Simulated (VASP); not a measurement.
Wanted: the native input for a VASP 6.6.1 run.

* Task: single point
* Functional: PBE
* Potentials or basis: VASP PAW PBE potentials, release 64 (Ni)
* Cutoff: 520 eV
* k mesh: 8 × 13 × 11
* Occupations: gaussian, width 0.1 eV
* Spin: no spin polarisation
* Dipole correction: no
* Further INCAR settings: ALGO = Normal; EDIFF = 1e-06; NBANDS = 17; ISYM = 0

The structure of Ni lies in POSCAR:

```
Ni
1.0
   -1.7704500000     -3.5409000000     -1.7704500000
   -1.7704500000      0.0000000000     -1.7704500000
    1.7704500000      0.0000000000     -1.7704500000
Ni
2
Direct
    0.0000000000      0.0000000000      0.0000000000
    0.5000000000      0.0000000000      0.5000000000
```

One way to write it, as run:

INCAR

```
PREC = Accurate
ENCUT = 520
EDIFF = 1E-6
ISMEAR = 0
SIGMA = 0.1
LREAL = F
LASPH = T
NELM = 80
ALGO = Normal
ISIF = 2
LWAVE = F
LCHARG = F
GGA = PE
NBANDS = 17
ISYM = 0
```

KPOINTS

```
Automatic mesh
0
Gamma
  8 13 11
```

Potentials or basis: VASP PAW PBE potentials, release 64 (Ni).

Run with:

```console
$ cat potpaw_PBE.64/Ni/POTCAR > POTCAR
$ mpirun -np 1 vasp_std > vasp.out
```

It gave:

| Quantity | Value |
| --- | --- |
| Pressure | -4.7 GPa |
| Band gap on the k mesh | zero (bands 10 and 11 overlap by 0.68 eV) |

Caveat: the cell stands under tension; the run has no spin polarisation.

Run time: 2.8 min on 1 thread of Intel Xeon 8259CL, with other jobs on the host, peak memory 0.29 GiB.
